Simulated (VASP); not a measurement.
SrCaTe2: single point with PBE

SrCaTe2:

```
Ca Sr Te
1.0
     2.31296    1.33539    7.55898
    -2.31296    1.33539    7.55898
     0.00000   -2.67078    7.55898
Ca Sr Te
1 1 2
Direct
  0.00000 0.00000 0.00000
  0.50000 0.50000 0.50000
  0.25425 0.25425 0.25425
  0.74575 0.74575 0.74575
```

```json
{
 "Program": "VASP 6.6.1",
 "Task": "single point",
 "Functional": "PBE",
 "Potentials or basis": "VASP PAW PBE potentials, release 64 (Ca_sv, Sr_sv, Te)",
 "Cutoff": "500 eV",
 "k mesh": "6 × 6 × 6",
 "Occupations": "gaussian, width 0.01 eV",
 "Spin": "no spin polarisation",
 "Dipole correction": "no",
 "Further INCAR settings": "ALGO = Normal; EDIFF = 1e-06; NBANDS = 24"
}
```

```json
{
  "Pressure": "0.3 GPa",
  "Largest force": "0.008 eV/Å",
  "Band gap on the k mesh": "1.62 eV (least direct gap 2.52 eV)"
}
```

Forces on the atoms (eV/Å):
```
Ca   0.000  0.000  0.000
Sr   0.000  0.000  0.000
Te   0.000  0.000  0.008
Te   0.000  0.000 -0.008
```

Levels at points of the mesh, in eV from the valence-band top:
```tsv
k point	band 14	band 15	band 16	band 17	band 18	band 19
(0.00, 0.00, 0.00)	-0.02	-0.02	0.00	2.86	3.10	3.10
(0.50, 0.00, 0.00)	-1.34	-1.14	-0.91	2.81	2.82	4.41
(0.50, 0.50, 0.00)	-1.12	-0.93	-0.90	1.62	3.57	3.76
(0.50, 0.50, 0.50)	-0.71	-0.63	-0.63	3.08	3.11	3.60
```

Run time: 4.9 min on 1 thread of Intel Xeon 8481C, with other jobs on the host, peak memory 0.54 GiB.

Caveat: spin-orbit coupling is left out, which moves the levels of the heavy elements. A k mesh can miss the band edges.
